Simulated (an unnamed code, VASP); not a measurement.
Li3H2: VASP beside the unnamed code

```
Li H
1.0
     4.09378   -2.42017    0.00000
     4.09378    2.42017    0.00000
     0.00000    0.00000    4.33250
Li H
6 4
Direct
  0.74750 0.25250 0.50000
  0.25250 0.74750 0.00000
  0.57870 0.83910 0.41980
  0.42130 0.16090 0.91980
  0.83910 0.57870 0.91980
  0.16090 0.42130 0.41980
  0.49600 0.17480 0.56650
  0.50400 0.82520 0.06650
  0.17480 0.49600 0.06650
  0.82520 0.50400 0.56650
```

Change from the starting cell: species swapped into the B2O3 type (Cmc2_1, No. 36).

Alike in both runs: task relaxation of cell and atoms; functional PBE; k mesh 4 × 4 × 4; occupations gaussian, width 0.2 eV; no spin polarisation.

|  | VASP | unnamed code |
| --- | --- | --- |
| version | VASP 6.6.1 | unnamed code |
| potentials or method | VASP PAW PBE potentials, release 64 (Li_sv, H), cutoff 600 eV | scalar-relativistic, plane waves, PAW |
| valence electrons in the cell | 22 | 22 |

The unnamed code gave:

- gap on the k mesh at the Fermi level, each at its own relaxed structure (eV): none
- relaxed volume (Å³/atom): 12.39
- relaxed cell length with the largest relative difference (Å): 4.797

What did VASP give for the same quantities?

gap on the k mesh at the Fermi level, each at its own relaxed structure (eV): none; relaxed volume (Å³/atom): 12.36; relaxed cell length with the largest relative difference (Å): 4.791.

A gap of «none» marks a metal or a gap that the smearing closes.

The k mesh is coarse, so the values compare programs but aren't converged. Noted on VASP's run: the cutoff is short for stress, so the pressure is rough; the volume moved by over 15 %.

Run times:

- unnamed code: 11 s of wall time on 1 thread of an Intel Xeon 6975P-C (Granite Rapids), started by `dft run input.yaml --threads 1 --pin off --max-ram 2560MiB --backend cpu --events-out ev --progress --plain --runs-dir out`.

Each run was timed once on a shared host, so it is rough. The unnamed code's time covers its whole relaxation, of 6 steps. The unnamed code was a development build. These times show the scale of the cost.
